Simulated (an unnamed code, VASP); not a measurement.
Li2S: VASP beside the unnamed code

```
Li S
1.0
     0.00000    2.83517    2.83517
     2.83517    0.00000    2.83517
     2.83517    2.83517    0.00000
Li S
2 1
Direct
  0.75000 0.75000 0.75000
  0.25000 0.25000 0.25000
  0.00000 0.00000 0.00000
```

Alike in both runs: task relaxation of cell and atoms; functional LDA; k mesh 8 × 8 × 8; occupations gaussian, width 0.02 eV; no spin polarisation.

|  | VASP | unnamed code |
| --- | --- | --- |
| version | VASP 6.6.1 | unnamed code |
| potentials or method | VASP PAW LDA potentials, release 64 (Li_sv, S) | scalar-relativistic, plane waves, PAW |
| plane-wave cutoff (eV) | 750 | 420 |
| valence electrons in the cell | 12 | 12 |

```csv
,VASP,unnamed code,unnamed code less VASP
"gap on the k mesh at the Fermi level, each at its own relaxed structure (eV)",3.12,3.12,0.000
relaxed volume (Å³/atom),14.35,14.37,+0.018
relaxed length of the cell vector where the two differ most in proportion (Å),3.934,3.936,+0.0017
```

The unnamed code warns that its potentials were made for another functional, while VASP's fit it. LDA's correlation is that of Perdew and Zunger in VASP and of Perdew and Wang (1992) in the unnamed code.

How long it took:

|  | VASP | unnamed code |
| --- | --- | --- |
| wall time | not given | 4.6 s |
| run on | 1 core | 2 threads |
| processor | Intel Xeon 8259CL | Intel Xeon Platinum 8259CL (Skylake/Cascade Lake) |
| launch command | `mpirun -np 1 vasp_std > vasp.out` | `dft run input.yaml --threads 2 --pin off --max-ram 5120MiB --backend cpu --events-out ev --progress --plain --runs-dir out` |

Each time is that of a single run on a host shared with other jobs, which can slow it. The unnamed code's time covers its whole relaxation, of 5 steps. The unnamed code was a development build.
